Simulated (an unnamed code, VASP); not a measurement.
# Sc2B2Sb in VASP and in the unnamed code

```xyz
5
Lattice="4.2603 0.0000 0.0000 -2.1302 3.6895 0.0000 0.0000 0.0000 5.3204" Properties=species:S:1:pos:R:3 pbc="T T T"
Sc    2.1302    1.2298    1.5498
Sc    0.0000    2.4597    3.7706
B     2.1302    1.2298    3.9538
B     0.0000    2.4597    1.3666
Sb    0.0000    0.0000    0.0000
```

Change from the starting cell: species swapped into the Ce2SeN2 type (P-3m1, No. 164).

Alike in both runs: functional PBE; k mesh 6 × 6 × 4; occupations gaussian, width 0.1 eV; no spin polarisation.

The unnamed code relaxed the structure, and its values are those at the end. VASP's run is a single point on that final structure, the one shown.

|  | VASP | unnamed code |
| --- | --- | --- |
| version | VASP 6.6.1 | unnamed code |
| potentials or method | VASP PAW PBE potentials, release 64 (Sc_sv, B, Sb) | scalar-relativistic, plane waves, PAW |
| plane-wave cutoff (eV) | 520 | 420 |
| valence electrons in the cell | 33 | 43 |

The unnamed code gave:

* gap on the k mesh at the Fermi level (eV): none
* pressure (GPa): 0.2
* rms of the force components (eV/Å): 0.009

Question: What did VASP give for the same quantities?

Answer: gap on the k mesh at the Fermi level (eV): none; pressure (GPa): 0.3; rms of the force components (eV/Å): 0.011.

A gap of «none» marks a metal or a gap that the smearing closes. VASP's potentials hold 33 valence electrons a cell and the unnamed code's 43, so a difference there can come from the potentials and not from the codes.

Neither program's run includes spin-orbit coupling.

How long it took:

- unnamed code: 47 s of wall time on 1 thread of an Arm Neoverse V2, started by `dft run input.yaml --threads 1 --pin off --max-ram 2560MiB --backend cpu --events-out ev --progress --plain --runs-dir out`.

Each time is that of a single run on a shared host, so it is rough. The unnamed code's time covers its whole relaxation, of 13 steps. The unnamed code was a development build. These times show the scale of the cost.
